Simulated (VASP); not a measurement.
Runs of VASP 6.6.1 on Cr. The structure is that of space group Fd-3m (No. 227), or close to it. The cells are those of the table. 

| task | cell | k mesh | cutoff (eV) | gap on the mesh (eV) | pressure (GPa) | relaxed volume (Å³/atom) |
| --- | --- | --- | --- | --- | --- | --- |
| relaxation of cell and atoms | relaxed from a = 3.602 Å, angles 60.0°, 2 atoms | 18 × 18 × 18 | 600 | none | 0.0 | 16.56 |
| single point | a = 3.602 Å, angles 60.0°, 2 atoms | 18 × 18 × 18 | 520 | none | 0.2 | - |
| relaxation of cell and atoms | relaxed from a = 3.484 Å, angles 60.0°, 2 atoms | 6 × 6 × 6 | 600 | none | 0.1 | 16.56 |
| single point | a = 3.602 Å, angles 60.0°, 2 atoms | 6 × 6 × 6 | 520 | none | (a) | - |

Alike in all rows: level PBE; potentials or basis VASP PAW PBE potentials, release 64 (Cr_pv); no spin polarisation; smearing gaussian 0.1 eV.

Q: Estimate the missing entries.

A: (a) 0.5.

Caveats: some runs use coarse meshes; the run has no spin polarisation.

A gap of «none» marks levels without a gap at the run's occupations.

Wall-clock times with 2 atoms in the input: PBE single point (2 runs), 16 s to 1.9 min each; PBE cell relaxation (2 runs), 27 s to 4.1 min each. They ran on one MPI rank of Intel Xeon Platinum 8488C (Sapphire Rapids). This isn't a like-for-like benchmark. The hosts were shared with other jobs, which can slow a run.
